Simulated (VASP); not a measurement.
ScBSb3: single point with PBE

Crystal: ScBSb3.

```
Sc B Sb
1.0
     4.40933    2.54573    3.35148
    -4.40933    2.54573    3.35148
     0.00000   -5.09146    3.35148
Sc B Sb
2 2 6
Direct
  0.21570 0.21570 0.21570
  0.71570 0.71570 0.71570
  0.96571 0.96571 0.96571
  0.46571 0.46571 0.46571
  0.71918 0.21217 0.46565
  0.96565 0.71217 0.21918
  0.71217 0.21918 0.96565
  0.21217 0.46565 0.71918
  0.46565 0.71918 0.21217
  0.21918 0.96565 0.71217
```

The cell was generated, and may not be a known phase.

```json
{"Program": "VASP 6.6.1", "Task": "single point", "Functional": "PBE", "Potentials or basis": "VASP PAW PBE potentials, release 64 (Sc_sv, B, Sb)", "Cutoff": "500 eV", "k mesh": "3 × 3 × 3", "Occupations": "gaussian, width 0.1 eV", "Spin": "no spin polarisation", "Dipole correction": "no", "Further INCAR settings": "ALGO = Normal; EDIFF = 1e-06; NBANDS = 40"}
```

| Quantity | Value |
| --- | --- |
| Pressure | 0.2 GPa |
| Largest force | 0.060 eV/Å |
| Band gap on the k mesh | zero (bands 29 and 30 overlap by 0.32 eV) |

Forces in eV/Å, atoms in the order of the input:
```
Sc   0.000  0.000  0.000
Sc   0.000  0.000  0.000
B    0.000  0.000 -0.001
B    0.000  0.000 -0.001
Sb   0.060  0.000  0.000
Sb   0.030 -0.052  0.000
Sb  -0.060  0.000  0.000
Sb  -0.030 -0.052  0.000
Sb  -0.030  0.052  0.000
Sb   0.030  0.052  0.000
```

Stress tensor (GPa, compression positive):
```
0.25 0.00 0.00
0.00 0.25 0.00
0.00 0.00 0.05
```

Levels at points of the mesh, in eV from the Fermi level:
```csv
k point,band 27,band 28,band 29,band 30,band 31,band 32
"(0.00, 0.00, 0.00)",-1.83,-1.65,-1.65,1.35,1.35,1.57
```

Run time: 49 s on 1 thread of Intel Xeon 8481C (shared host), peak memory 0.34 GiB.

Caveat: spin-orbit coupling is left out, which moves the levels of the heavy elements.
